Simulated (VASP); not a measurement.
# Ba2C (Fm-3m) in VASP: notebook

Aim: see how the results for Ba2C move with the level of theory and the settings. Levels: PBE, LDA. Tasks: single point.

Everything below comes from runs of VASP 6.6.1. Logs are shortened: lines on timing, memory, paths and dates and some standing lists are left out, and cuts for length are marked.

**1. The cell of the first run**

The structure is cubic, space group Fm-3m (No. 225). Conventional cell: a = 7.013 Å, b = 7.013 Å, c = 7.013 Å, α = 90.00°, β = 90.00°, γ = 90.00°. Within 4.0 Å of C (site symmetry m-3m) lie 8 Ba at 3.04 Å. Within 4.0 Å of Ba (site symmetry -43m) lie 4 C at 3.04 Å and 6 Ba at 3.51 Å.

**2. Single point, PBE, non-collinear spin, zero start, spin-orbit coupling**

INCAR

```
  PREC = Accurate
  ENCUT = 520
  EDIFF = 1E-6
  ISMEAR = -1
  SIGMA = 0.02
  LREAL = F
  LASPH = T
  NELM = 150
  ALGO = Normal
  ISIF = 2
  LWAVE = F
  LCHARG = T
  MAGMOM = 0 0 0 0 0 0 0 0 0
  LORBIT = 11
  LSORBIT = T
  GGA_COMPAT = F
  LORBMOM = T
  GGA = PE
  LVHAR = T
  NBANDS = 37
```

KPOINTS

```
regular mesh
0
Gamma
  6 6 6
```

POSCAR

```
Ba2C
1.0
    0.0000000000      3.5066490138      3.5066490138
    3.5066490138      0.0000000000      3.5066490138
    3.5066490138      3.5066490138      0.0000000000
C Ba
1 2
Direct
    0.0000000000      0.0000000000      0.0000000000
    0.2500000000      0.2500000000      0.2500000000
    0.7500000000      0.7500000000      0.7500000000
```

Potentials or basis: VASP PAW PBE potentials, release 64 (C, Ba_sv).

Launch:

```sh
$ cat potpaw_PBE.64/C/POTCAR potpaw_PBE.64/Ba_sv/POTCAR > POTCAR
$ mpirun -np 1 vasp_ncl > vasp.out
```

OUTCAR:

```text
PREC = Accurate
   ENCUT = 520
   EDIFF = 1E-6
   ISMEAR = -1
   LREAL = F
   LASPH = T
   NELM = 150
   ISIF = 2
   LORBIT = 11
   LSORBIT = T
   GGA = PE

 ion  position               nearest neighbor table
   1  0.000  0.000  0.000-   3 3.04   3 3.04   3 3.04   2 3.04   3 3.04   2 3.04   2 3.04   2 3.04

   2  0.250  0.250  0.250-   1 3.04   1 3.04   1 3.04   1 3.04   3 3.51   3 3.51   3 3.51   3 3.51
                             3 3.51   3 3.51
   3  0.750  0.750  0.750-   1 3.04   1 3.04   1 3.04   1 3.04   2 3.51   2 3.51   2 3.51   2 3.51
                             2 3.51   2 3.51

  LATTYP: Found a face centered cubic cell.
 ALAT       =     7.0132980276

  Lattice vectors:

 A1 = (   0.0000000000,   3.5066490138,   3.5066490138)
 A2 = (   3.5066490138,   0.0000000000,   3.5066490138)
 A3 = (   3.5066490138,   3.5066490138,   0.0000000000)

Analysis of symmetry for initial positions (statically):
=====================================================================
 Subroutine PRICEL returns:
 Original cell was already a primitive cell.

 Routine SETGRP: Setting up the symmetry group for a
 face centered cubic supercell.

 Subroutine GETGRP returns: Found 48 space group operations
 (whereof 48 operations were pure point group operations)
 out of a pool of 48 trial point group operations.

The static configuration has the point symmetry O_h .

Analysis of symmetry for dynamics (positions and initial velocities):
=====================================================================
 Subroutine PRICEL returns:
 Original cell was already a primitive cell.

 Routine SETGRP: Setting up the symmetry group for a
 face centered cubic supercell.

 Subroutine GETGRP returns: Found 48 space group operations
 (whereof 48 operations were pure point group operations)
 out of a pool of 48 trial point group operations.

The dynamic configuration has the point symmetry O_h .

Analysis of structural, dynamic, and magnetic symmetry:
=====================================================================
 Subroutine PRICEL returns:
 Original cell was already a primitive cell.

 Routine SETGRP: Setting up the symmetry group for a
 face centered cubic supercell.

 Subroutine GETGRP returns: Found 48 space group operations
 (whereof 48 operations were pure point group operations)
 out of a pool of 48 trial point group operations.

The overall configuration has the point symmetry O_h .

 Subroutine INISYM returns: Found 48 space group operations
 (whereof 48 operations are pure point group operations),
 and found     1 'primitive' translations

----------------------------------------------------------------------------------------

                                     Primitive cell

  volume of cell :      86.2396

  direct lattice vectors                    reciprocal lattice vectors
     0.000000000  3.506649014  3.506649014    -0.142586269  0.142586269  0.142586269
     3.506649014  0.000000000  3.506649014     0.142586269 -0.142586269  0.142586269
     3.506649014  3.506649014  0.000000000     0.142586269  0.142586269 -0.142586269

  length of vectors
     4.959150594  4.959150594  4.959150594     0.246966663  0.246966663  0.246966663

  position of ions in fractional coordinates (direct lattice)
     0.000000000  0.000000000  0.000000000
     0.250000000  0.250000000  0.250000000
     0.750000000  0.750000000  0.750000000

  ion indices of the primitive-cell ions
   primitive index   ion index
                 1           1
                 2           2
                 3           3

----------------------------------------------------------------------------------------

 KPOINTS: regular mesh

Automatic generation of k-mesh.
 Grid dimensions read from file:
 generate k-points for:    6    6    6
[... 93 lines left out ...]

 number of electron      23.9999999 magnetization      -0.0000000     -0.0000000      0.0000000

 number of electron      23.9999999 magnetization      -0.0000000     -0.0000000     -0.0000000

 number of electron      23.9999999 magnetization      -0.0000000      0.0000000      0.0000000

 Free energy of the ion-electron system (eV)
  ---------------------------------------------------
  ext. energy  EPLUGINS =         0.00000000
  ---------------------------------------------------
  free energy    TOTEN  =       -11.19296599 eV

  energy without entropy =      -11.19153160  energy(sigma->0) =      -11.19224879

 E-fermi :   3.2905     XC(G=0):  -9.2621

 val. band max:        3.1725972046   @ k =   0.5000   0.3333   0.0000
 cond. band min:       3.3134162267   @ k =  -0.3333   0.3333   0.0000
 fundamental gap:      0.1408190221
 Fermi energy:         3.2905474061

 k-point     1 :       0.0000    0.0000    0.0000
  band No.  band energies     occupation
      1     -24.9688      1.00000
      2     -24.9688      1.00000
      3     -24.3298      1.00000
      4     -24.3298      1.00000
      5     -11.7284      1.00000
      6     -11.7284      1.00000
[... 613 lines left out ...]
     35       7.5474      0.00000
     36       7.5474      0.00000
 [bands above 36 left out]

------------------------ aborting loop because EDIFF is reached ----------------------------------------

  FORCE on cell =-STRESS in cart. coord.  units (eV):
  Direction    XX          YY          ZZ          XY          YZ          ZX
  --------------------------------------------------------------------------------------
  -------------------------------------------------------------------------------------
  Total        0.8309787      0.8309787      0.8309787      0.0000000     -0.0000000      0.0000000
  in kB       15.4380914     15.4380914     15.4380914      0.0000000     -0.0000000      0.0000000
  external PRESSURE =      15.4380914 kB  Pullay stress =       0.0000000 kB

 VOLUME and BASIS-vectors are now :
 -----------------------------------------------------------------------------
  energy-cutoff  :      520.00
  volume of cell :       86.24
      direct lattice vectors                 reciprocal lattice vectors
     0.000000000  3.506649014  3.506649014    -0.142586269  0.142586269  0.142586269
     3.506649014  0.000000000  3.506649014     0.142586269 -0.142586269  0.142586269
     3.506649014  3.506649014  0.000000000     0.142586269  0.142586269 -0.142586269

 POSITION                                       TOTAL-FORCE (eV/Angst)
 -----------------------------------------------------------------------------------
      0.00000      0.00000      0.00000         0.000000      0.000000      0.000000
      1.75332      1.75332      1.75332         0.000000      0.000000      0.000000
      5.25997      5.25997      5.25997        -0.000000     -0.000000     -0.000000
 -----------------------------------------------------------------------------------
    total drift:                                0.000000      0.000000      0.000000

  FREE ENERGIE OF THE ION-ELECTRON SYSTEM (eV)
  ---------------------------------------------------
  free  energy   TOTEN  =       -11.1929659857 eV

  energy  without entropy=      -11.1915316027  energy(sigma->0) =      -11.19224879

 orbital moment (x)

 # of ion     p       d       tot
 ----------------------------------------
  1        -0.000   0.000  -0.000
  2         0.000   0.000   0.000
  3         0.000   0.000   0.000
 ----------------------------------------
            0.000   0.000   0.000

 orbital moment (y)

 # of ion     p       d       tot
 ----------------------------------------
  1         0.000   0.000   0.000
  2        -0.000  -0.000  -0.000
  3        -0.000  -0.000  -0.000
 ----------------------------------------
           -0.000  -0.000  -0.000

 orbital moment (z)

 # of ion     p       d       tot
 ----------------------------------------
  1         0.000   0.000   0.000
  2         0.000  -0.000  -0.000
  3         0.000  -0.000  -0.000
 ----------------------------------------
            0.000  -0.000  -0.000

 Spin-Orbit-Coupling matrix elements

 Ion:    1  E_soc:     -0.0000340
 l=   1
     0.0000000    -0.0000057    -0.0000057
    -0.0000057     0.0000000    -0.0000057
    -0.0000057    -0.0000057     0.0000000
 l=   2
     0.0000000     0.0000000     0.0000000     0.0000000     0.0000000
     0.0000000     0.0000000     0.0000000     0.0000000     0.0000000
     0.0000000     0.0000000     0.0000000     0.0000000     0.0000000
     0.0000000     0.0000000     0.0000000     0.0000000     0.0000000
     0.0000000     0.0000000     0.0000000     0.0000000     0.0000000
 l=   3
     0.0000000     0.0000000     0.0000000     0.0000000     0.0000000     0.0000000     0.0000000
     0.0000000     0.0000000     0.0000000     0.0000000     0.0000000     0.0000000     0.0000000
     0.0000000     0.0000000     0.0000000     0.0000000     0.0000000     0.0000000     0.0000000
     0.0000000     0.0000000     0.0000000     0.0000000     0.0000000     0.0000000     0.0000000
[... 29 lines left out ...]
 l=   2
     0.0000000    -0.0001561     0.0000000    -0.0001561    -0.0001488
    -0.0001561     0.0000000    -0.0001116    -0.0001561    -0.0000372
     0.0000000    -0.0001116     0.0000000    -0.0001116     0.0000000
    -0.0001561    -0.0001561    -0.0001116     0.0000000    -0.0000372
    -0.0001488    -0.0000372     0.0000000    -0.0000372     0.0000000
 l=   3
     0.0000000     0.0000000     0.0000000     0.0000000     0.0000000     0.0000000     0.0000000
     0.0000000     0.0000000     0.0000000     0.0000000     0.0000000     0.0000000     0.0000000
     0.0000000     0.0000000     0.0000000     0.0000000     0.0000000     0.0000000     0.0000000
     0.0000000     0.0000000     0.0000000     0.0000000     0.0000000     0.0000000     0.0000000
     0.0000000     0.0000000     0.0000000     0.0000000     0.0000000     0.0000000     0.0000000
     0.0000000     0.0000000     0.0000000     0.0000000     0.0000000     0.0000000     0.0000000
     0.0000000     0.0000000     0.0000000     0.0000000     0.0000000     0.0000000     0.0000000

 total charge

# of ion       s       p       d       tot
------------------------------------------
    1        0.892   1.254   0.000   2.146
    2        2.043   5.545   0.479   8.067
    3        2.043   5.545   0.479   8.067
--------------------------------------------------
tot          4.978  12.344   0.958  18.281

 magnetization (x)

# of ion       s       p       d       tot
------------------------------------------
    1        0.000  -0.000   0.000  -0.000
    2        0.000   0.000   0.000   0.000
    3       -0.000  -0.000  -0.000  -0.000
--------------------------------------------------
tot         -0.000  -0.000   0.000  -0.000

 magnetization (y)

# of ion       s       p       d       tot
------------------------------------------
    1        0.000  -0.000   0.000  -0.000
    2        0.000   0.000   0.000   0.000
    3       -0.000   0.000   0.000  -0.000
--------------------------------------------------
tot         -0.000  -0.000   0.000  -0.000

 magnetization (z)

# of ion       s       p       d       tot
------------------------------------------
    1        0.000  -0.000   0.000  -0.000
    2        0.000   0.000  -0.000  -0.000
    3       -0.000  -0.000   0.000  -0.000
--------------------------------------------------
tot         -0.000  -0.000  -0.000  -0.000
```

It took 3.2 min on 1 thread of Intel Xeon 8481C, shared host; peak memory 0.52 GiB.

What came out:

```
Free energy                                           : -11.1930 eV
Pressure                                              : 1.5 GPa
Net moment                                            : 0.00 μB per cell
Valence electrons inside the program's atomic spheres : C 2.15; Ba 8.07
```

Moments on the atoms (μB; x, y, z):
```
C   0.00 0.00 0.00
Ba  0.00 0.00 0.00
Ba  0.00 0.00 0.00
```

Caveat: the structure was generated, so it needn't be the stable form of Ba2C.

[end of part 1 of 2]
